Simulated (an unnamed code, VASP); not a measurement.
One calculation of Pt, two programs

INCAR

```
ALGO = Normal
EDIFF = 1E-6
ENCUT = 520
ISIF = 2
ISMEAR = 0
LASPH = True
LCHARG = False
LREAL = False
LWAVE = False
NBANDS = 11
NELM = 80
PREC = Accurate
SIGMA = 0.15
```

The input KPOINTS:

```
k-points
0
Gamma
  22 22 22
```

POSCAR

```
Pt
1.0
    0.0000000000      2.0219125425      1.7325768577
    2.0219125425      0.0000000000      1.7325768577
    2.0219125425      2.0219125425      0.0000000000
Pt
1
Direct
    0.0000000000      0.0000000000      0.0000000000
```

Input for the unnamed code:

```yaml
crystal:
  lattice:
    - [0.0, 2.0219125425, 1.7325768577]
    - [2.0219125425, 0.0, 1.7325768577]
    - [2.0219125425, 2.0219125425, 0.0]
  atoms:
    - { symbol: Pt, position: [0.0, 0.0, 0.0] }
basis:
  ecutwfc: 420
kpoints:
  mp_grid: { grid: [22, 22, 22] }
hamiltonian:
  xc: lda
  pseudopotentials: { kind: paw, paw: { folder: soft_1 } }
scf:
  occupations: { method: gaussian, width: 0.15 }
output:
  forces: true
  stress: true
  eigenvalues: true
```

Alike in both runs: task single point; functional LDA; k mesh 22 × 22 × 22; occupations gaussian, width 0.15 eV; no spin polarisation.

```csv
,VASP,unnamed code
version,VASP 6.6.1,unnamed code
potentials or method,"VASP PAW LDA potentials, release 64 (Pt), cutoff 520 eV","scalar-relativistic, plane waves, PAW"
valence electrons in the cell,10,18
```

```tsv
	VASP	unnamed code	unnamed code less VASP
gap on the k mesh at the Fermi level (eV)	none	none	-
pressure (GPa)	16.8	15.8	-0.96
traceless stress, the component that is largest in VASP (GPa)	6.36	6.32	-0.036
```

LDA's correlation is that of Perdew and Zunger in VASP and of Perdew and Wang (1992) in the unnamed code. A gap of «none» marks a metal or a gap that the smearing closes. VASP's potentials hold 10 valence electrons a cell and the unnamed code's 18, so a difference there can come from the potentials and not from the codes.

Neither program's run includes spin-orbit coupling.

Run times:

- unnamed code: 4.2 s of wall time on 1 thread of an Intel Xeon 6975P-C (Granite Rapids), started by `dft run input.yaml --threads 1 --pin off --max-ram 2048MiB --backend cpu --events-out ev --progress --plain --runs-dir out`.

Each run was timed once on a host shared with other jobs, which can slow it. A time includes anything else that the run computed. The unnamed code was a development build.
